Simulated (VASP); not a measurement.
**In: single point with PBEsol**

The system is In.

```xyz
2
Lattice="3.0827 0.0000 0.0000 -1.5414 2.6697 0.0000 0.0000 0.0000 4.9246" Properties=species:S:1:pos:R:3 pbc="T T T"
In    0.0000    1.7798    1.2312
In    1.5414    0.8899    3.6935
```

This isn't the form of In at room conditions, which is tetragonal.

```
Program                : VASP 6.6.1
Task                   : single point
Functional             : PBEsol
Potentials or basis    : VASP PAW PBE potentials, release 64 (In_d)
Cutoff                 : 500 eV
k mesh                 : 6 × 6 × 3
Occupations            : fermi-dirac, width 0.1 eV
Spin                   : no spin polarisation
Dipole correction      : no
Further INCAR settings : ALGO = Normal; EDIFF = 1e-06; NBANDS = 20
```

```yaml
Pressure: 20.0 GPa
Band_gap_on_the_k_mesh: zero (bands 13 and 14 overlap by 4.41 eV)
```

Levels at points of the mesh, in eV from the Fermi level:
```csv
k point,band 10,band 11,band 12,band 13,band 14,band 15,band 16,band 17
"(0.00, 0.00, 0.00)",-14.58,-11.80,-4.77,-4.35,9.67,9.67,11.01,11.88
"(0.50, 0.00, 0.00)",-14.50,-5.78,-5.50,0.47,0.60,1.14,3.10,4.12
```

Wall time 8.3 s on 1 thread of Intel(R) Xeon(R) Processor (Emerald Rapids), with other jobs on the host, peak memory 0.15 GiB.

Caveat: the k points lie up to 0.43 Å⁻¹ apart, too coarse for converged energies and pressures of a metal; the PAW data sets were made with another functional, which shifts forces and pressure a little; spin-orbit coupling is left out, which moves the levels of the heavy elements.
